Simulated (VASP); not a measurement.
Set up this calculation in VASP 6.6.1, as the native input.

| Property | Result |
| --- | --- |
| Task | single point |
| Functional | PBEsol |
| Potentials or basis | VASP PAW PBE potentials, release 64 (Al, Ru_pv) |
| Cutoff | 520 eV |
| k mesh | 24 × 24 × 24 |
| Occupations | gaussian, width 0.1 eV |
| Spin | no spin polarisation |
| Dipole correction | no |
| Further INCAR settings | ALGO = Fast; EDIFF = 1e-06; NBANDS = 26 |

The structure of Al3Ru2 lies in POSCAR:

```
Al3Ru2
1.0
   -1.5389008750      1.5389008750      7.1431020300
    1.5389008750     -1.5389008750      7.1431020300
    1.5389008750      1.5389008750     -7.1431020300
Al Ru
3 2
Direct
    0.0000000000      0.0000000000      0.0000000000
    0.8061846200      0.8061846200      0.0000000000
    0.1938153800      0.1938153800      0.0000000000
    0.6058685700      0.6058685700      0.0000000000
    0.3941314300      0.3941314300      0.0000000000
```

These files were run (other wordings do the same):

INCAR

```
ALGO = Fast
EDIFF = 1E-6
ENCUT = 520
GGA = PS
ISIF = 2
ISMEAR = 0
LASPH = True
LCHARG = False
LREAL = False
LWAVE = False
NBANDS = 26
NELM = 80
PREC = Accurate
SIGMA = 0.1
```

KPOINTS

```
k-points
0
Gamma
  24 24 24
```

Potentials or basis: VASP PAW PBE potentials, release 64 (Al, Ru_pv).

Command:

```bash
$ cat potpaw_PBE.64/Al/POTCAR potpaw_PBE.64/Ru_pv/POTCAR > POTCAR
$ mpirun -np 1 vasp_std > vasp.out
```

Results of the run:

| Property | Result |
| --- | --- |
| Pressure | -0.8 GPa |
| Largest force | 0.052 eV/Å |
| Band gap on the k mesh | zero (an odd number of electrons rules out a gap without spin polarisation) |

Caveat: the PAW data sets were made with another functional, which shifts forces and pressure a little.

Wall time 2.4 h on 1 thread of Oxide Virtual Turin-like Processor, with other jobs on the host, peak memory 1.6 GiB.
